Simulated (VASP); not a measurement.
Write the native input for VASP 6.6.1 that does the following.

```yaml
Task: single point
Functional: PBE
Potentials_or_basis: VASP PAW PBE potentials, release 64 (Si, Se)
Cutoff: 500 eV
k_mesh: 4 × 4 × 4
Occupations: gaussian, width 0.1 eV
Spin: no spin polarisation
Dipole_correction: no
Further_INCAR_settings: ALGO = Normal; EDIFF = 1e-06; NBANDS = 22
```

The structure of SiSe4 lies in POSCAR:

```
SiSe4
1.0
    5.0072244900      0.0000000000      0.0000000000
    0.0000000000      5.0072244900      0.0000000000
    0.0000000000      0.0000000000      5.0072244900
Si Se
1 4
Direct
    0.0000000000      0.0000000000      0.0000000000
    0.5000000000      0.0000000000      0.0000000000
    0.0000000000      0.5000000000      0.0000000000
    0.0000000000      0.0000000000      0.5000000000
    0.5000000000      0.5000000000      0.5000000000
```

The cell was generated, and may not be a known phase.

One way to write it, as run:

INCAR

```
  PREC = Accurate
  ENCUT = 500
  EDIFF = 1E-6
  ISMEAR = 0
  SIGMA = 0.1
  LREAL = False
  LASPH = True
  NELM = 120
  ALGO = Normal
  ISIF = 2
  LWAVE = False
  LCHARG = True
  GGA = PE
  LELF = True
  LVHAR = True
  NBANDS = 22
  GGA_COMPAT = False
```

KPOINTS

```
regular mesh
0
Gamma
  4 4 4
```

Potentials or basis: VASP PAW PBE potentials, release 64 (Si, Se).

Launch:

```console
$ cat potpaw_PBE.64/Si/POTCAR potpaw_PBE.64/Se/POTCAR > POTCAR
$ mpirun -np 1 vasp_std > vasp.out
```

Results of the run:

```yaml
Pressure: -4.4 GPa
Band_gap_on_the_k_mesh: zero (bands 14 and 15 overlap by 0.78 eV)
```

Caveat: the cell stands under tension.

Run time: 22 s on 1 thread of Intel Xeon 8481C, with other jobs on the host, peak memory 0.24 GiB.
